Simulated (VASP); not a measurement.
# TaAs in VASP: further runs

TaAs is run at these levels: PBE; tasks: single point.

All numbers are computed with VASP 6.6.1; they aren't measurements. Logs are shortened: lines on timing, memory, paths and dates and some standing lists are left out, and cuts for length are marked.

### 1 The cell of the first run

The cell holds a disordered packing, 24 atoms: a = 8.036 Å, b = 7.642 Å, c = 7.753 Å, α = 95.85°, β = 87.34°, γ = 88.26°.

### 2 Single point, PBE

INCAR reads:

```
SYSTEM = TaAs
ALGO = Normal ; EDIFF = 1E-6
ENCUT = 400 ; GGA = PE
GGA_COMPAT = .FALSE. ; ISIF = 2
ISMEAR = -1 ; ISYM = 0
LASPH = .TRUE. ; LCHARG = .TRUE.
LELF = .TRUE. ; LREAL = .FALSE.
LVHAR = .TRUE. ; LWAVE = .FALSE.
NBANDS = 114 ; NELM = 120
PREC = Accurate ; SIGMA = 0.0827
```

KPOINTS reads:

```
Automatic mesh
0
Gamma
  1 1 1
  0.25 0.25 0.25
```

POSCAR reads:

```
TaAs
1.0
    8.0324730000      0.1240300000      0.1861520000
    0.1240300000      7.6310770000     -0.3940740000
    0.1861520000     -0.3940740000      7.7403990000
Ta As
12 12
Direct
    0.6530964372      0.5650005489      0.3578445786
    0.4577479951      0.2226055580      0.3386309101
    0.5606482310      0.7166192315      0.7490058610
    0.8611397375      0.0813877490      0.8362778083
    0.1754803668      0.6200246927      0.0004567710
    0.8771887003      0.8254902069      0.5011597977
    0.4872651939      0.3964371714     -0.0056814653
    0.2745457656      0.6032980177      0.3810998399
    0.1279026763      0.2493507703      0.2215083895
    0.7876105165      0.7347431673      0.0434461978
    0.2232239312      0.3476684675      0.7231213174
    0.5521702549      0.3711412202      0.6433865370
    0.9012249295      0.3859683976      0.9449075283
    0.7572794165      0.2536613818      0.2481891796
    0.0445507713      0.8981167715      0.2270763114
    0.9778681575      0.5483189335      0.2798864919
    0.4548991375      0.7403348384      0.1717426100
    0.8403243769      0.5267068338      0.6455889942
    0.1989394080      0.0165195976      0.8727365314
    0.9452860472      0.1690975788      0.5398769587
    0.5267638839      0.0583999091      1.0049958323
    0.2479981357      0.0440384007      0.4924877955
    0.1355482118      0.6876285029      0.6840113725
    0.6104871594      1.0249297394      0.5844650588
```

Potentials or basis: VASP PAW PBE potentials, release 64 (Ta_pv, As).

Command:

```
> cat potpaw_PBE.64/Ta_pv/POTCAR potpaw_PBE.64/As/POTCAR > POTCAR
> mpirun -np 1 vasp_std > vasp.out
```

OUTCAR:

```text
SYSTEM = TaAs
   EDIFF = 1E-6
   ENCUT = 400
   GGA = PE
   ISIF = 2
   ISMEAR = -1
   ISYM = 0
   LASPH = .TRUE.
   LREAL = .FALSE.
   NELM = 120
   PREC = Accurate

 ion  position               nearest neighbor table
   1  0.653  0.565  0.358-  14 2.55  17 2.62  16 2.65  18 2.78  12 2.89   6 2.90   8 3.04  10 3.05
                             2 3.09   3 3.18   7 3.33
   2  0.458  0.223  0.339-  14 2.50  22 2.53  12 2.67  21 2.78  24 2.85   9 2.85   1 3.09   7 3.10
                             8 3.20  11 3.48
   3  0.561  0.717  0.749-  18 2.68  12 2.69  24 2.82  10 2.98  21 3.11   1 3.18   6 3.29   7 3.30

   4  0.861  0.081  0.836-  13 2.43  20 2.53  19 2.78  24 2.88  21 2.95   6 3.08  10 3.29
   5  0.175  0.620  0.000-  23 2.59  16 2.74  15 2.76  17 2.79  11 2.84  13 2.90   7 2.99   8 3.11
                            10 3.20   9 3.48
   6  0.877  0.825  0.501-  15 2.58  24 2.61  18 2.66  16 2.67  20 2.69  23 2.81   1 2.90   4 3.08
                             3 3.29
   7  0.487  0.396  0.994-  21 2.60  12 2.73  17 2.84   5 2.99  11 3.06   2 3.10  14 3.23   3 3.30
                             1 3.33   8 3.58   9 3.58  10 3.59
   8  0.275  0.603  0.381-  17 2.46  23 2.57  16 2.58   1 3.04   5 3.11   9 3.14   2 3.20  15 3.23
                            11 3.47   7 3.58
   9  0.128  0.249  0.222-  16 2.54  15 2.79   2 2.85  22 2.93  20 2.94  14 2.97  19 3.10  13 3.12
                             8 3.14   5 3.48   7 3.58
  10  0.788  0.735  0.043-  17 2.81  13 2.81  15 2.81  16 2.90   3 2.98   1 3.05   5 3.20  21 3.24
                             4 3.29   7 3.59
  11  0.223  0.348  0.723-  12 2.70  23 2.72  22 2.78   5 2.84  19 2.90  20 2.99  13 3.03   7 3.06
                             8 3.47   2 3.48
  12  0.552  0.371  0.643-  18 2.63  24 2.66   2 2.67   3 2.69  11 2.70   7 2.73   1 2.89
  13  0.901  0.386  0.945-   4 2.43  18 2.71  10 2.81  14 2.86  16 2.86   5 2.90  11 3.03   9 3.12

  14  0.757  0.254  0.248-   2 2.50   1 2.55  13 2.86  20 2.89  16 2.91   9 2.97   7 3.23
  15  0.045  0.898  0.227-   6 2.58   5 2.76   9 2.79  16 2.81  10 2.81  22 2.85   8 3.23
  16  0.978  0.548  0.280-   9 2.54   8 2.58   1 2.65   6 2.67   5 2.74  15 2.81  13 2.86  10 2.90
                            14 2.91
  17  0.455  0.740  0.172-   8 2.46   1 2.62   5 2.79  10 2.81   7 2.84
  18  0.840  0.527  0.646-  12 2.63   6 2.66   3 2.68  13 2.71  23 2.72   1 2.78  20 2.86
  19  0.199  0.017  0.873-   4 2.78  23 2.85  21 2.89  11 2.90   9 3.10
  20  0.945  0.169  0.540-   4 2.53  22 2.58   6 2.69  18 2.86  14 2.89   9 2.94  11 2.99
  21  0.527  0.058  0.005-   7 2.60   2 2.78  19 2.89   4 2.95   3 3.11  10 3.24
  22  0.248  0.044  0.492-   2 2.53  20 2.58  11 2.78  15 2.85   9 2.93
  23  0.136  0.688  0.684-   8 2.57   5 2.59  18 2.72  11 2.72   6 2.81  19 2.85
  24  0.610  0.025  0.584-   6 2.61  12 2.66   3 2.82   2 2.85   4 2.88

IMPORTANT INFORMATION: All symmetrisations will be switched off!
NOSYMM: (Re-)initialisation of all symmetry stuff for point group C_1.

----------------------------------------------------------------------------------------

                                     Primitive cell

  volume of cell :     472.8096

  direct lattice vectors                    reciprocal lattice vectors
     8.032473000  0.124030000  0.186152000     0.124600433 -0.002185656 -0.003107841
     0.124030000  7.631077000 -0.394074000    -0.002185656  0.131426874  0.006743681
     0.186152000 -0.394074000  7.740399000    -0.003107841  0.006743681  0.129610378

  length of vectors
     8.035587004  7.642251889  7.752659129     0.124658348  0.131617923  0.129822902

  position of ions in fractional coordinates (direct lattice)
     0.653096437  0.565000549  0.357844579
     0.457747995  0.222605558  0.338630910
     0.560648231  0.716619231  0.749005861
     0.861139737  0.081387749  0.836277808
     0.175480367  0.620024693  0.000456771
     0.877188700  0.825490207  0.501159798
[... 16 lines left out ...]
     0.135548212  0.687628503  0.684011373
     0.610487159  0.024929739  0.584465059

  ion indices of the primitive-cell ions
   primitive index   ion index
                 1           1
                 2           2
                 3           3
                 4           4
                 5           5
                 6           6
[... 16 lines left out ...]
                23          23
                24          24

----------------------------------------------------------------------------------------

 KPOINTS: Automatic mesh

Automatic generation of k-mesh.
 Grid dimensions read from file:
 generate k-points for:    1    1    1

 Generating k-lattice:

  Cartesian coordinates                     Fractional coordinates (reciprocal lattice)
     0.124600433 -0.002185656 -0.003107841     1.000000000 -0.000000000  0.000000000
    -0.002185656  0.131426874  0.006743681    -0.000000000  1.000000000  0.000000000
    -0.003107841  0.006743681  0.129610378    -0.000000000  0.000000000  1.000000000

  Length of vectors
     0.124658348  0.131617923  0.129822902

  Shift w.r.t. Gamma in fractional coordinates (k-lattice)
     0.250000000  0.250000000  0.250000000

 Subroutine IBZKPT returns following result:
 ===========================================

 Found      1 irreducible k-points:

 Following reciprocal coordinates:
            Coordinates               Weight
  0.250000  0.250000  0.250000      2.000000
   k-points           NKPTS =      1   k-points in BZ     NKDIM =      1   number of bands    NBANDS=    114
   number of dos      NEDOS =    301   number of ions     NIONS =     24
   total plane-waves  NPLWV = 145800
   dimension x,y,z NGX =    54 NGY =   50 NGZ =   54
   dimension x,y,z NGXF=   108 NGYF=  100 NGZF=  108
   ions per type =              12  12
   NGX,Y,Z   is equivalent  to a cutoff of  11.17, 10.88, 11.58 a.u.
   NGXF,Y,Z  is equivalent  to a cutoff of  22.34, 21.75, 23.16 a.u.
 SYSTEM =  TaAs
   PREC   = accura    normal or accurate (medium, high low for compatibility)
   ISTART =      0    job   : 0-new  1-cont  2-samecut
   ICHARG =      2    charge: 1-file 2-atom 10-const
   ISPIN  =      1    spin polarized calculation?
   LNONCOLLINEAR =      F non collinear calculations
   LSORBIT =      F    spin-orbit coupling
   LASPH  =      T    aspherical Exc in radial PAW
   ENCUT  =  400.0 eV  29.40 Ry    5.42 a.u.  13.10 12.46 12.64*2*pi/ulx,y,z
   NELM   =    120;   NELMIN=  2; NELMDL= -5     # of ELM steps
   EDIFF  = 0.1E-05   stopping-criterion for ELM
   LREAL  =      F    real-space projection
   EDIFFG = 0.1E-04   stopping-criterion for IOM
   NSW    =      0    number of steps for IOM
   IBRION =     -1    ionic relax: 0-MD 1-quasi-New 2-CG
   NFREE  =      0    steps in history (QN), initial steepest desc. (CG)
   ISIF   =      2    stress and relaxation
   ISYM   =      0    0-nonsym 1-usesym 2-fastsym
   POTIM  = 0.5000    time-step for ionic-motion
   TEBEG  =    0.0;   TEEND  =   0.0 temperature during run
   PSTRESS=    0.0 pullay stress
   NELECT =     192.0000    total number of electrons
   NUPDOWN=      -1.0000    fix difference up-down
   EMIN   =  10.00;   EMAX   =-10.00  energy-range for DOS
   EFERMI =   0.00;   METHOD = LEGACY
   ISMEAR =    -1;   SIGMA  =   0.08  broadening in eV -4-tet -1-fermi 0-gaus
   EFERMI_NEDOS =   21; number of points for ismear=-14 and -15
   IALGO  =     38    algorithm
   IMIX   =      4    mixing-type and parameters
     AMIX     =   0.40;   BMIX     =  1.00
     AMIX_MAG =   1.60;   BMIX_MAG =  1.00
  volume/ion in A,a.u.               =      19.70       132.94
  Fermi-wavevector in a.u.,A,eV,Ry     =   1.212308  2.290931 19.996371  1.469692
  Thomas-Fermi vector in A             =   2.347797
   LORBIT       =      0    0 simple, 1 ext, 2 COOP (PROOUT), +10 PAW based schemes
   GGA     = PE    functional components
   LHFCALC =     F    Hartree Fock is set to
   AEXX    =    0.0000 exact exchange contribution
   IVDW    =     0    specifies the selected vdW correction
   LEPSILON=     F    determine dielectric tensor
   LRPA    =     F    only Hartree local field effects (RPA)
 non-spin polarized calculation
  energy-cutoff  :      400.00
  volume of cell :      472.81
 maximum number of plane-waves:      8596
 NGX is ok and might be reduce to    54

 number of electron     192.0000003 magnetization

 Free energy of the ion-electron system (eV)
  ---------------------------------------------------
  ext. energy  EPLUGINS =         0.00000000
  ---------------------------------------------------
  free energy    TOTEN  =      -192.28648166 eV

  energy without entropy =     -191.89558655  energy(sigma->0) =     -192.09103411

 E-fermi :   5.6867     XC(G=0): -11.2751

 val. band max:        5.6623592746   @ k =   0.2500   0.2500   0.2500
 cond. band min:       5.6916747709   @ k =   0.2500   0.2500   0.2500
 fundamental gap:      0.0293154963
 Fermi energy:         5.6866577691

 k-point     1 :       0.2500    0.2500    0.2500
  band No.  band energies     occupation
      1     -29.4124      2.00000
      2     -29.3978      2.00000
      3     -29.3000      2.00000
      4     -29.2887      2.00000
      5     -29.2673      2.00000
      6     -29.2310      2.00000
[... 100 lines left out ...]
    107       6.9634      0.00000
    108       7.0561      0.00000
 [bands above 108 left out]

------------------------ aborting loop because EDIFF is reached ----------------------------------------

  FORCE on cell =-STRESS in cart. coord.  units (eV):
  Direction    XX          YY          ZZ          XY          YZ          ZX
  --------------------------------------------------------------------------------------
  -------------------------------------------------------------------------------------
  Total      -14.4855773     -2.2525008     -8.4974813      6.2263075      3.3048372     -4.2953829
  in kB      -49.0862736     -7.6328935    -28.7948271     21.0986575     11.1988731    -14.5554669
  external PRESSURE =     -28.5046647 kB  Pullay stress =       0.0000000 kB

 VOLUME and BASIS-vectors are now :
 -----------------------------------------------------------------------------
  energy-cutoff  :      400.00
  volume of cell :      472.81
      direct lattice vectors                 reciprocal lattice vectors
     8.032473000  0.124030000  0.186152000     0.124600433 -0.002185656 -0.003107841
     0.124030000  7.631077000 -0.394074000    -0.002185656  0.131426874  0.006743681
     0.186152000 -0.394074000  7.740399000    -0.003107841  0.006743681  0.129610378

 POSITION                                       TOTAL-FORCE (eV/Angst)
 -----------------------------------------------------------------------------------
      5.38267      4.25155      2.66878        -0.853328      0.999938     -0.130312
      3.76749      1.62205      2.61863        -1.659608      1.008320     -0.571897
      4.73170      5.24295      5.61957         0.185494      1.156525     -0.119152
      7.08285      0.39833      6.60135        -0.873728     -1.141303      0.170399
      1.48653      4.75304     -0.20813        -0.501515     -0.370136      0.162885
      7.24167      6.21068      3.71716         0.224451     -1.043523      1.194605
[... 16 lines left out ...]
      1.30140      4.99461      5.04878         0.136474      0.087023      0.046286
      5.01561      0.03564      4.62781        -0.264718     -1.352739      0.085112
 -----------------------------------------------------------------------------------
    total drift:                               -0.000821      0.000687      0.000120

  FREE ENERGIE OF THE ION-ELECTRON SYSTEM (eV)
  ---------------------------------------------------
  free  energy   TOTEN  =      -192.2864816569 eV

  energy  without entropy=     -191.8955865542  energy(sigma->0) =     -192.09103411
```

Wall time 2.7 min (1 thread of Intel Xeon 8481C, shared host); peak memory 0.34 GiB.

What came out:

```yaml
Free_energy: -192.2865 eV
Pressure: -2.9 GPa
Largest_force: 2.025 eV/Å
```

Forces in eV/Å, atoms in the order of the input:
```
Ta  -0.853  1.000 -0.130
Ta  -1.660  1.008 -0.572
Ta   0.185  1.157 -0.119
Ta  -0.874 -1.141  0.170
Ta  -0.502 -0.370  0.163
Ta   0.224 -1.044  1.195
Ta  -0.510  0.903  0.400
Ta   0.376 -1.538  1.263
Ta  -0.278 -1.094 -0.842
Ta   0.218 -0.481  0.170
Ta  -0.510 -0.450  0.372
Ta   1.170 -0.864  0.801
As   0.401  1.742  0.077
As   1.116 -0.553 -0.910
As  -0.135  0.312 -1.373
As  -0.052  0.444 -0.392
As   1.141 -0.066 -1.384
As  -0.752  1.515  0.340
As  -0.157  0.879  0.829
As   0.641  0.375 -0.181
As   0.535 -0.312  0.068
As   0.403 -0.158 -0.078
As   0.136  0.087  0.046
As  -0.265 -1.353  0.085
```

Levels at points of the mesh, in eV from the Fermi level:
```csv
k point,band 94,band 95,band 96,band 97,band 98,band 99
"(0.25, 0.25, 0.25)",-0.29,-0.17,-0.02,0.01,0.22,0.30
```

Caveat: the k points lie up to 0.83 Å⁻¹ apart, too coarse for converged energies, forces and pressures; the atoms stand as in a frame of molecular dynamics; spin-orbit coupling is left out, which moves the levels of the heavy elements.

### 3 Single point, PBE

INCAR reads:

```
PREC     = Accurate       # precision mode
ENCUT    = 400            # plane-wave cutoff, eV
EDIFF    = 1E-6           # SCF threshold, eV
ISMEAR   = -1             # smearing method
SIGMA    = 0.05           # smearing width, eV
LREAL    = False          # projectors in reciprocal space
LASPH    = True           # aspherical terms in the spheres
NELM     = 120            # most SCF steps
ALGO     = Normal         # electronic algorithm
ISIF     = 2              # what is computed and relaxed
LWAVE    = False          # write WAVECAR
LCHARG   = False          # write CHGCAR
GGA      = PE             # functional
ISYM     = 0            
NBANDS   = 114            # bands
GGA_COMPAT= False
```

KPOINTS is that of step 2.

POSCAR reads:

```
TaAs
1.0
    8.0324730000      0.1240300000      0.1861520000
    0.1240300000      7.6310770000     -0.3940740000
    0.1861520000     -0.3940740000      7.7403990000
Ta As
12 12
Direct
    0.6512954036      0.5705480397      0.3461106083
    0.4503885824      0.2361269348      0.3328626535
    0.5651610759      0.7034805920      0.7594880505
    0.8488505607      0.0656087270      0.8315803183
    0.1688638255      0.6317727051      0.0019345073
    0.8635601870      0.8077393583      0.5207260794
    0.4741241829      0.4078584967     -0.0002760498
    0.2792264107      0.6005640663      0.3934872258
    0.1315648944      0.2183805387      0.2185622504
    0.7938606017      0.7424293082      0.0386063236
    0.2289194735      0.3545027557      0.7240993005
    0.5606659665      0.3582712846      0.6575291929
    0.9174635272      0.3953312820      0.9205490711
    0.7833558469      0.2459656385      0.2361951116
    0.0343227013      0.8947614087      0.2020261446
    0.9782244196      0.5475982969      0.2787622213
    0.4671068205      0.7323181232      0.1610439802
    0.8330765619      0.5360866566      0.6557500388
    0.1994577499      0.0491707764      0.8715208952
    0.9494988133      0.1815884440      0.5499645666
    0.5023074517      0.0553123573      0.0367901739
    0.2617950569      0.0414734697      0.4895747548
    0.1435143696      0.6812535913      0.6881517142
    0.6008694843      0.0112619251      0.5853886829
```

Potentials or basis: VASP PAW PBE potentials, release 64 (Ta_pv, As).

Command:

```
> cat potpaw_PBE.64/Ta_pv/POTCAR potpaw_PBE.64/As/POTCAR > POTCAR
> mpirun -np 1 vasp_std > vasp.out
```

Wall time 4 min (1 thread of Intel Xeon (Emerald Rapids), shared host); peak memory 0.34 GiB.

Results (log left out):

```yaml
Free_energy: -192.9673 eV
Pressure: -1.9 GPa
Largest_force: 2.226 eV/Å
```

Forces in eV/Å, atoms in the order of the input:
```
Ta  -0.115 -0.796  0.926
Ta   0.311  1.102  0.496
Ta  -1.167  1.878 -0.262
Ta  -0.172  0.338  1.013
Ta  -0.077 -1.060  0.171
Ta   1.181  1.370 -0.545
Ta   0.134  0.035  0.178
Ta   0.656 -1.076 -0.077
Ta  -0.444  1.310 -0.695
Ta  -0.432 -1.161  0.055
Ta  -0.249 -0.741  0.172
Ta   0.802 -1.184 -0.357
As   0.102  0.396  0.436
As  -0.301  0.186 -0.747
As  -0.295  0.350  0.434
As   0.535 -0.240 -0.344
As  -0.413  0.332 -1.049
As  -0.487 -0.495  0.278
As  -0.229  0.366  1.203
As   0.404 -0.413 -0.589
As   0.541 -0.128 -0.399
As  -0.312 -0.466 -0.338
As   0.127  0.905  0.000
As  -0.100 -0.809  0.040
```

Stress tensor (GPa, compression positive):
```
-3.84  0.26 -0.61
 0.26  0.50  0.51
-0.61  0.51 -2.43
```

Levels at points of the mesh, in eV from the Fermi level:
```tsv
k point	band 94	band 95	band 96	band 97	band 98	band 99
(0.25, 0.25, 0.25)	-0.36	-0.15	-0.03	0.04	0.14	0.23
```

Caveat: the k points lie up to 0.83 Å⁻¹ apart, too coarse for converged energies, forces and pressures; the atoms stand as in a frame of molecular dynamics; spin-orbit coupling is left out, which moves the levels of the heavy elements.
